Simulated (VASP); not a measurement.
Here is a VASP 6.6.1 calculation.

File INCAR:

```
SYSTEM = Ga2TeS5
  ALGO = Normal
  EDIFF = 1E-6
  ENCUT = 500
  GGA = PE
  GGA_COMPAT = .FALSE.
  ISIF = 2
  ISMEAR = 0
  LASPH = .TRUE.
  LCHARG = .FALSE.
  LREAL = .FALSE.
  LWAVE = .FALSE.
  NBANDS = 41
  NELM = 120
  PREC = Accurate
  SIGMA = 0.1
```

File KPOINTS:

```
k-points
0
G
  8 8 8
  0 0 0
```

POSCAR

```
Ga2TeS5
1.0
   -4.0457885734      4.0457885734      2.8643076068
    4.0457885734     -4.0457885734      2.8643076068
    4.0457885734      4.0457885734     -2.8643076068
Ga Te S
2 1 5
Direct
    0.7500000000      0.2500000000      0.5000000000
    0.2500000000      0.7500000000      0.5000000000
    0.0000000000      0.0000000000      0.0000000000
    0.8729692734      0.6836915779      0.5566608513
    0.3163084221      0.8729692734      0.1892776954
    0.6836915779      0.1270307266      0.8107223046
    0.1270307266      0.3163084221      0.4433391487
    0.5000000000      0.5000000000      0.0000000000
```

Potentials or basis: VASP PAW PBE potentials, release 64 (Ga_d, Te, S).

Command:

```sh
$ cat potpaw_PBE.64/Ga_d/POTCAR potpaw_PBE.64/Te/POTCAR potpaw_PBE.64/S/POTCAR > POTCAR
$ mpirun -np 1 vasp_std > vasp.out
```

(1) Predict the pressure.

(2) What does it give for the largest force?

(3) What does it give for the band gap on the k mesh?

## Answers

(1) -0.1 GPa.

(2) 0.006 eV/Å.

(3) zero (bands 31 and 32 overlap by 0.57 eV).

Caveat: spin-orbit coupling is left out, which moves the levels of the heavy elements.

Time and hardware: the PBE single point behind this (8 atoms in its input) took 11 min on one MPI rank of virtual AMD Turin. The host was shared with other jobs, which can slow a run.
